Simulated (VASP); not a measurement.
**H3C2N3: single point with PBE+D3(BJ)**

H3C2N3:

```
N C H
1.0
     7.31550    0.00000    0.00000
     0.00000    7.31550    0.00000
     0.00000    0.00000    7.31550
N C H
9 6 9
Direct
  0.40673 0.05676 0.85272
  0.36878 0.92337 0.80237
  0.59363 0.50886 0.10226
  0.68426 0.52839 0.98472
  0.86436 0.76050 0.65097
  0.75743 0.80090 0.75192
  0.05888 0.39323 0.84790
  0.49186 0.40715 0.53815
  0.06976 0.63132 0.27654
  0.86266 0.31242 0.57043
  0.97411 0.35786 0.72208
  0.31563 0.20956 0.31457
  0.40994 0.31641 0.44274
  0.96969 0.93302 0.15199
  0.00074 0.76894 0.24050
  0.72208 0.31190 0.61088
  0.88784 0.39351 0.44332
  0.88557 0.16181 0.55639
  0.23841 0.31224 0.23789
  0.41978 0.13182 0.24284
  0.23464 0.09757 0.38570
  0.97017 0.07383 0.24136
  0.06031 0.93439 0.02750
  0.83323 0.96861 0.09436
```

```
Program             : VASP 6.6.1
Task                : single point
Functional          : PBE
Dispersion          : D3(BJ)
Potentials or basis : VASP PAW PBE potentials, release 64 (N, C, H)
Cutoff              : 520 eV
k mesh              : 1 × 1 × 1
Occupations         : fermi-dirac, width 0.02 eV
Spin                : no spin polarisation
```

```yaml
Pressure: 3.3 GPa
Largest_force: 5.884 eV/Å
Dispersion_energy_per_atom: -0.048 eV
```

Forces in eV/Å, atoms in the order of the input:
```
N    1.571  5.287  2.050
N   -1.650 -5.255 -2.047
N   -1.787 -0.389  2.260
N    1.589  0.214 -2.114
N   -0.334  0.201  0.303
N    0.411  0.085 -0.431
N    1.958  0.595  2.747
N    1.431  2.433  2.464
N    0.081 -1.265  0.793
C    0.736 -1.547 -0.719
C   -1.109 -0.016 -1.932
C   -0.786 -1.421  0.524
C   -1.026 -1.272 -0.867
C   -1.293  4.986 -0.945
C    0.428 -0.823  0.124
H   -0.816  0.649  0.123
H   -0.039 -0.429  0.625
H    0.181  0.400 -0.719
H   -0.421 -0.563 -0.683
H    0.052  0.043 -0.909
H    0.137  1.110 -0.504
H    0.918 -2.363 -1.145
H   -0.201  0.497  0.904
H   -0.029 -1.157  0.097
```

Stress tensor (GPa, compression positive):
```
3.62 1.69 2.12
1.69 2.51 1.56
2.12 1.56 3.69
```

Levels at points of the mesh, in eV from the Fermi level:
```tsv
k point	band 37	band 38	band 39	band 40	band 41	band 42
(0.00, 0.00, 0.00)	-1.11	-1.01	-0.56	4.49	4.57	4.98
```

It took 40 s on 1 thread of Intel(R) Xeon(R) Processor (Emerald Rapids) (shared host), peak memory 0.37 GiB.

Caveat: the k points lie up to 0.86 Å⁻¹ apart, too coarse for converged energies, forces and pressures; the standard files for N, O and F lose accuracy on very short bonds.
